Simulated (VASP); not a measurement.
# WS2 (n.a) in VASP: single point with PBEsol

Aim: the single point of WS2 (n.a) with PBEsol.

Program: VASP 6.6.1. These are calculated values, not measurements. Logs are shortened: lines on timing, memory, paths and dates and some standing lists are left out, and cuts for length are marked.

## (1) The cell of the first run

The cell holds a slab with vacuum, 12 atoms: a = 6.293 Å, b = 6.293 Å, c = 24.640 Å, α = 90.00°, β = 90.00°, γ = 120.00°.

## (2) Single point, PBEsol

File INCAR:

```
PREC = Accurate ; ENCUT = 520
EDIFF = 1E-6 ; ISMEAR = 0
SIGMA = 0.04 ; LREAL = F
LASPH = T ; NELM = 100
ALGO = Normal ; ISIF = 2
LWAVE = F ; LCHARG = T
LDIPOL = T ; IDIPOL = 3
DIPOL = 0.5 0.5 0.370 ; GGA = PS
LELF = T ; LVHAR = T
LVACPOTAV = T ; NBANDS = 64
```

File KPOINTS:

```
Automatic mesh
0
Gamma
  6 6 1
```

File POSCAR:

```
WS2
1.0
    6.2926113513      0.0000000000      0.0000000000
   -3.1463056756      5.4495612864      0.0000000000
    0.0000000000      0.0000000000     24.6400000000
S W
8 4
Direct
    0.3333333333      0.1666666667      0.3061136736
    0.3333376985      0.6665136144      0.3061172361
    0.8331869887      0.1663597388      0.3061137053
    0.8334920463      0.6665172984      0.3061135571
    0.3332994865      0.1668126986      0.4332715960
    0.3333379339      0.6665146538      0.4333516849
    0.8330384197      0.1661780022      0.4332716354
    0.8336742801      0.6665514711      0.4332709003
    0.1665124010      0.3332234616      0.3697037559
    0.1668719290      0.8333394419      0.3697034502
    0.6666703600      0.3331802835      0.3697032112
    0.6666287599      0.8329804721      0.3697035516
```

Potentials or basis: VASP PAW PBE potentials, release 64 (S, W_sv).

Run with:

```bash
> cat potpaw_PBE.64/S/POTCAR potpaw_PBE.64/W_sv/POTCAR > POTCAR
> mpirun -np 1 vasp_std > vasp.out
```

OUTCAR:

```text
PREC = Accurate
   ENCUT = 520
   EDIFF = 1E-6
   ISMEAR = 0
   LREAL = F
   LASPH = T
   NELM = 100
   ISIF = 2
   GGA = PS

 ion  position               nearest neighbor table
   1  0.333  0.167  0.306-  10 2.40  11 2.40   9 2.40
   2  0.333  0.667  0.306-   9 2.40  12 2.40  10 2.40
   3  0.833  0.166  0.306-   9 2.40  11 2.40  12 2.40
   4  0.833  0.667  0.306-  12 2.40  11 2.40  10 2.40
   5  0.333  0.167  0.433-   9 2.40  11 2.40  10 2.40
   6  0.333  0.667  0.433-   9 2.40  12 2.40  10 2.40
   7  0.833  0.166  0.433-  12 2.40  11 2.40   9 2.40
   8  0.834  0.667  0.433-  10 2.40  11 2.40  12 2.40
   9  0.167  0.333  0.370-   5 2.40   2 2.40   3 2.40   1 2.40   7 2.40   6 2.40  11 3.15  10 3.15
                            12 3.15  12 3.15  10 3.15  11 3.15
  10  0.167  0.833  0.370-   8 2.40   2 2.40   1 2.40   4 2.40   5 2.40   6 2.40  11 3.15   9 3.15
                            12 3.15  12 3.15   9 3.15  11 3.15
  11  0.667  0.333  0.370-   8 2.40   7 2.40   5 2.40   1 2.40   3 2.40   4 2.40  10 3.15   9 3.15
                            12 3.15  12 3.15   9 3.15  10 3.15
  12  0.667  0.833  0.370-   7 2.40   2 2.40   4 2.40   3 2.40   8 2.40   6 2.40  11 3.15  10 3.15
                             9 3.15   9 3.15  10 3.15  11 3.15

  LATTYP: Found a hexagonal cell.
 ALAT       =     6.2926113513
 C/A-ratio  =     3.9157034535

  Lattice vectors:

 A1 = (   6.2926113513,   0.0000000000,   0.0000000000)
 A2 = (  -3.1463056756,   5.4495612864,   0.0000000000)
 A3 = (   0.0000000000,   0.0000000000,  24.6400000000)

Analysis of symmetry for initial positions (statically):
=====================================================================
 Subroutine PRICEL returns:
 Original cell was already a primitive cell.

 Routine SETGRP: Setting up the symmetry group for a
 hexagonal supercell.

 Subroutine GETGRP returns: Found  3 space group operations
 (whereof  1 operations were pure point group operations)
 out of a pool of 24 trial point group operations.

The static configuration has the point symmetry C_1 .
 The point group associated with its full space group is C_3 .

Analysis of symmetry for dynamics (positions and initial velocities):
=====================================================================
 Subroutine PRICEL returns:
 Original cell was already a primitive cell.

 Routine SETGRP: Setting up the symmetry group for a
 hexagonal supercell.

 Subroutine GETGRP returns: Found  3 space group operations
 (whereof  1 operations were pure point group operations)
 out of a pool of 24 trial point group operations.

The dynamic configuration has the point symmetry C_1 .
 The point group associated with its full space group is C_3 .

 Subroutine INISYM returns: Found  3 space group operations
 (whereof  1 operations are pure point group operations),
 and found     1 'primitive' translations

----------------------------------------------------------------------------------------

                                     Primitive cell

  volume of cell :     844.9542

  direct lattice vectors                    reciprocal lattice vectors
     6.292611351  0.000000000  0.000000000     0.158916536  0.091750505  0.000000000
    -3.146305676  5.449561286  0.000000000     0.000000000  0.183501010  0.000000000
     0.000000000  0.000000000 24.640000000     0.000000000  0.000000000  0.040584416

  length of vectors
     6.292611351  6.292611351 24.640000000     0.183501010  0.183501010  0.040584416

  position of ions in fractional coordinates (direct lattice)
     0.333333333  0.166666667  0.306113674
     0.333337699  0.666513614  0.306117236
     0.833186989  0.166359739  0.306113705
     0.833492046  0.666517298  0.306113557
     0.333299487  0.166812699  0.433271596
     0.333337934  0.666514654  0.433351685
     0.833038420  0.166178002  0.433271635
     0.833674280  0.666551471  0.433270900
     0.166512401  0.333223462  0.369703756
     0.166871929  0.833339442  0.369703450
     0.666670360  0.333180283  0.369703211
     0.666628760  0.832980472  0.369703552

  ion indices of the primitive-cell ions
   primitive index   ion index
                 1           1
                 2           2
[... 23 lines left out ...]
     0.000000000  0.030583502  0.000000000     0.000000000  0.166666667  0.000000000
     0.000000000  0.000000000  0.040584416     0.000000000  0.000000000  1.000000000

  Length of vectors
     0.030583502  0.030583502  0.040584416

  Shift w.r.t. Gamma in fractional coordinates (k-lattice)
     0.000000000  0.000000000  0.000000000

 Subroutine IBZKPT returns following result:
 ===========================================

 Found      8 irreducible k-points:

 Following reciprocal coordinates:
            Coordinates               Weight
  0.000000  0.000000  0.000000      1.000000
  0.166667 -0.000000  0.000000      6.000000
  0.333333 -0.000000  0.000000      6.000000
  0.500000  0.000000  0.000000      3.000000
  0.166667  0.166667  0.000000      6.000000
  0.333333  0.166667  0.000000      6.000000
 -0.333333  0.500000  0.000000      6.000000
  0.333333  0.333333  0.000000      2.000000
   k-points           NKPTS =      8   k-points in BZ     NKDIM =      8   number of bands    NBANDS=     64
   number of dos      NEDOS =    301   number of ions     NIONS =     12
   total plane-waves  NPLWV = 442368
   dimension x,y,z NGX =    48 NGY =   48 NGZ =  192
   dimension x,y,z NGXF=    96 NGYF=   96 NGZF=  384
   ions per type =               8   4
   NGX,Y,Z   is equivalent  to a cutoff of  12.68, 12.68, 12.95 a.u.
   NGXF,Y,Z  is equivalent  to a cutoff of  25.36, 25.36, 25.91 a.u.
 SYSTEM =  unknown system
   PREC   = accura    normal or accurate (medium, high low for compatibility)
   ISTART =      0    job   : 0-new  1-cont  2-samecut
   ICHARG =      2    charge: 1-file 2-atom 10-const
   ISPIN  =      1    spin polarized calculation?
   LNONCOLLINEAR =      F non collinear calculations
   LSORBIT =      F    spin-orbit coupling
   LASPH  =      T    aspherical Exc in radial PAW
   ENCUT  =  520.0 eV  38.22 Ry    6.18 a.u.  11.70 11.70 45.81*2*pi/ulx,y,z
   NELM   =    100;   NELMIN=  2; NELMDL= -5     # of ELM steps
   EDIFF  = 0.1E-05   stopping-criterion for ELM
   LREAL  =      F    real-space projection
   EDIFFG = 0.1E-04   stopping-criterion for IOM
   NSW    =      0    number of steps for IOM
   IBRION =     -1    ionic relax: 0-MD 1-quasi-New 2-CG
   NFREE  =      0    steps in history (QN), initial steepest desc. (CG)
   ISIF   =      2    stress and relaxation
   ISYM   =      2    0-nonsym 1-usesym 2-fastsym
   POTIM  = 0.5000    time-step for ionic-motion
   TEBEG  =    0.0;   TEEND  =   0.0 temperature during run
   PSTRESS=    0.0 pullay stress
   NELECT =     104.0000    total number of electrons
   NUPDOWN=      -1.0000    fix difference up-down
   EMIN   =  10.00;   EMAX   =-10.00  energy-range for DOS
   EFERMI =   0.00;   METHOD = LEGACY
   ISMEAR =     0;   SIGMA  =   0.04  broadening in eV -4-tet -1-fermi 0-gaus
   EFERMI_NEDOS =   21; number of points for ismear=-14 and -15
   IALGO  =     38    algorithm
   IMIX   =      4    mixing-type and parameters
     AMIX     =   0.40;   BMIX     =  1.00
     AMIX_MAG =   1.60;   BMIX_MAG =  1.00
  volume/ion in A,a.u.               =      70.41       475.17
  Fermi-wavevector in a.u.,A,eV,Ry     =   0.814345  1.538888  9.022801  0.663157
  Thomas-Fermi vector in A             =   1.924235
   LORBIT       =      0    0 simple, 1 ext, 2 COOP (PROOUT), +10 PAW based schemes
   GGA     = PS    functional components
   LHFCALC =     F    Hartree Fock is set to
   AEXX    =    0.0000 exact exchange contribution
   IVDW    =     0    specifies the selected vdW correction
   LEPSILON=     F    determine dielectric tensor
   LRPA    =     F    only Hartree local field effects (RPA)
 non-spin polarized calculation
 Gauss-broadening in eV      SIGMA  =   0.04
  energy-cutoff  :      520.00
  volume of cell :      844.95
 maximum number of plane-waves:     22800
   NGX = 23   NGY = 23   NGZ = 91

 dipolmoment           0.000000      0.000000     -0.000000 electrons x Angstroem

 number of electron     103.9999985 magnetization

 dipolmoment           0.000000      0.000000      0.000003 electrons x Angstroem

 Free energy of the ion-electron system (eV)
  ---------------------------------------------------
  ext. energy  EPLUGINS =         0.00000000
  ---------------------------------------------------
  free energy    TOTEN  =      -100.99343494 eV

  energy without entropy =     -100.99343494  energy(sigma->0) =     -100.99343494

 E-fermi :  -2.1526     XC(G=0):  -3.1773

 val. band max:       -2.5703981709   @ k =   0.3333   0.3333   0.0000
 cond. band min:      -0.6316832589   @ k =   0.3333   0.3333   0.0000
 fundamental gap:      1.9387149121
 Fermi energy:        -2.1525781361

 k-point     1 :       0.0000    0.0000    0.0000
  band No.  band energies     occupation
      1     -76.4766      2.00000
      2     -76.4567      2.00000
      3     -76.4567      2.00000
      4     -76.4565      2.00000
      5     -40.9388      2.00000
      6     -40.9388      2.00000
[... 525 lines left out ...]
     63       0.7397      0.00000
     64       1.6003      0.00000

------------------------ aborting loop because EDIFF is reached ----------------------------------------

 vacuum level on the upper side and lower side of the slab       (xc-potential included)        -0.109        -0.108

  FORCE on cell =-STRESS in cart. coord.  units (eV):
  Direction    XX          YY          ZZ          XY          YZ          ZX
  --------------------------------------------------------------------------------------
  -------------------------------------------------------------------------------------
  Total        0.0632553      0.0632553      0.1169159      0.0000000      0.0000000     -0.0000000
  in kB        0.1199428      0.1199428      0.2216926      0.0000000      0.0000000     -0.0000000
  external PRESSURE =       0.1538594 kB  Pullay stress =       0.0000000 kB

 VOLUME and BASIS-vectors are now :
 -----------------------------------------------------------------------------
  energy-cutoff  :      520.00
  volume of cell :      844.95
      direct lattice vectors                 reciprocal lattice vectors
     6.292611351  0.000000000  0.000000000     0.158916536  0.091750505  0.000000000
    -3.146305676  5.449561286  0.000000000     0.000000000  0.183501010  0.000000000
     0.000000000  0.000000000 24.640000000     0.000000000  0.000000000  0.040584416

 POSITION                                       TOTAL-FORCE (eV/Angst)
 -----------------------------------------------------------------------------------
      1.57315      0.90826      7.54264        -0.000045     -0.000567     -0.017560
      0.00051      3.63221      7.54273        -0.000000     -0.000000     -0.019081
      4.71950      0.90659      7.54264         0.000514      0.000245     -0.017560
      3.14777      3.63223      7.54264        -0.000469      0.000322     -0.017560
      1.57248      0.90906     10.67581         0.009055     -0.009806      0.025127
      0.00051      3.63221     10.67779        -0.000000      0.000000     -0.001936
      4.71914      0.90560     10.67581         0.003964      0.012745      0.025127
      3.14881      3.63241     10.67579        -0.013020     -0.002939      0.025127
     -0.00063      1.81592      9.10950         0.005749      0.000569      0.001056
     -1.57188      4.54133      9.10949        -0.002382     -0.005264      0.001056
      3.14681      1.81569      9.10949        -0.000000      0.000000     -0.004852
      1.57402      4.53938      9.10950        -0.003368      0.004694      0.001056
 -----------------------------------------------------------------------------------
    total drift:                                0.001691      0.015603      0.000080

  FREE ENERGIE OF THE ION-ELECTRON SYSTEM (eV)
  ---------------------------------------------------
  free  energy   TOTEN  =      -100.9934349411 eV

  energy  without entropy=     -100.9934349411  energy(sigma->0) =     -100.99343494

 vacuum level on the upper side and lower side of the slab         3.136         3.136
```

It took 12 min on 1 thread of AMD EPYC 9R45 (Zen 5), shared host; peak memory 0.96 GiB.

Results:

* Free energy: -100.9934 eV
* Largest force: 0.028 eV/Å
* Band gap on the k mesh: 1.94 eV
* Ionisation potential of the upper face: 5.71 eV

Forces in eV/Å, atoms in the order of the input:
```
S    0.000 -0.001 -0.018
S    0.000  0.000 -0.019
S    0.001  0.000 -0.018
S    0.000  0.000 -0.018
S    0.009 -0.010  0.025
S    0.000  0.000 -0.002
S    0.004  0.013  0.025
S   -0.013 -0.003  0.025
W    0.006  0.001  0.001
W   -0.002 -0.005  0.001
W    0.000  0.000 -0.005
W   -0.003  0.005  0.001
```

Levels at points of the mesh, in eV from the valence-band top:
| k point | band 49 | band 50 | band 51 | band 52 | band 53 | band 54 | band 55 | band 56 |
| --- | --- | --- | --- | --- | --- | --- | --- | --- |
| (0.00, 0.00, 0.00) | -0.97 | -0.96 | -0.96 | -0.13 | 2.99 | 2.99 | 3.01 | 3.01 |
| (0.50, 0.00, 0.00) | -0.92 | -0.92 | -0.61 | -0.61 | 2.32 | 2.32 | 2.49 | 2.49 |

Caveat: the PAW data sets were made with another functional, which shifts forces and pressure a little; spin-orbit coupling is left out, which moves the levels of the heavy elements.
